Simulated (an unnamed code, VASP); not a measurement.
# Two plane-wave programs on Re

```
Re
1.0
    -3.43266    3.43266    3.43266
     3.43266   -3.43266    3.43266
     3.43266    3.43266   -3.43266
Re
8
Direct
  0.20064 0.20064 0.20064
  0.50000 0.00000 0.29936
  0.29936 0.50000 0.00000
  0.00000 0.29936 0.50000
  0.79936 0.79936 0.79936
  0.50000 0.00000 0.70064
  0.70064 0.50000 0.00000
  0.00000 0.70064 0.50000
```

Alike in both runs: functional PBE; k mesh 8 × 8 × 8; occupations gaussian, width 0.1 eV; no spin polarisation.

The unnamed code relaxed the structure, and its values are those at the end. VASP's run is a single point on that final structure, the one shown.

```csv
,VASP,unnamed code
version,VASP 6.6.1,unnamed code
potentials or method,"VASP PAW PBE potentials, release 64 (Re_sv_GW)","scalar-relativistic, plane waves, PAW"
plane-wave cutoff (eV),560,420
valence electrons in the cell,120,120
```

|  | VASP | unnamed code | unnamed code less VASP |
| --- | --- | --- | --- |
| gap on the k mesh at the Fermi level (eV) | none | none | - |
| pressure (GPa) | -1.1 | 0.0 | +1.04 |
| rms of the force components (eV/Å) | 0.004 | 0.001 | -0.0037 |

A gap of «none» marks a metal or a gap that the smearing closes. The functional is the same, so the differences come from potentials, cutoffs and numerics.

Neither program's run includes spin-orbit coupling.
